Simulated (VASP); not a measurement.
Input of a VASP 6.6.1 run:

INCAR

```
PREC = Accurate
ENCUT = 520
EDIFF = 1E-7
ISMEAR = 0
SIGMA = 0.05
LREAL = Auto
LASPH = True
NELM = 100
ALGO = Normal
ISIF = 2
LWAVE = False
LCHARG = False
GGA = PE
IVDW = 12
NBANDS = 118
```

The input KPOINTS:

```
Automatic mesh
0
Gamma
  3 3 3
```

File POSCAR:

```
Nb16H
1.0
    6.6000000000      0.0000000000      0.0000000000
    0.0000000000      6.6000000000      0.0000000000
    0.0000000000      0.0000000000      6.6000000000
Nb H
16 1
Direct
   -0.0006343939      0.0000357576     -0.0001850000
    0.5011996970     -0.0011515152     -0.0001840909
    0.0009680303      0.4974527273     -0.0001843939
   -0.0023290909      0.0023427273      0.4998153030
    0.2508071212      0.2496618182      0.2503456061
    0.5079127273      0.4927059091     -0.0001834848
    0.4991874242      0.0010966667      0.4998157576
    0.7513365152      0.2468743939      0.2493054545
   -0.0003369697      0.5011328788      0.4998157576
    0.2489303030      0.7558960606      0.2590925758
    0.2508063636      0.2496627273      0.7492857576
    0.5003145455      0.4998828788      0.4998159091
    0.7499415152      0.7474219697      0.2496998485
    0.7513350000      0.2468753030      0.7503283333
    0.2489292424      0.7558966667      0.7405365152
    0.7499400000      0.7474224242      0.7499318182
    0.2675353030      0.6476351515     -0.0001854545
```

Potentials or basis: VASP PAW PBE potentials, release 64 (Nb_sv, H).

Launch:

```bash
$ cat potpaw_PBE.64/Nb_sv/POTCAR potpaw_PBE.64/H/POTCAR > POTCAR
$ mpirun -np 1 vasp_std > vasp.out
```

(1) What does it give for the largest force?

(2) Predict the band gap on the k mesh.

Results:

(1) 0.447 eV/Å.

(2) zero (an odd number of electrons rules out a gap without spin polarisation).

Run time: the PBE+D3(BJ) single point behind this (17 atoms in its input) needed 9.8 min on one MPI rank of Intel Xeon 6975P-C (Granite Rapids). The host was shared with other jobs, which can slow a run.
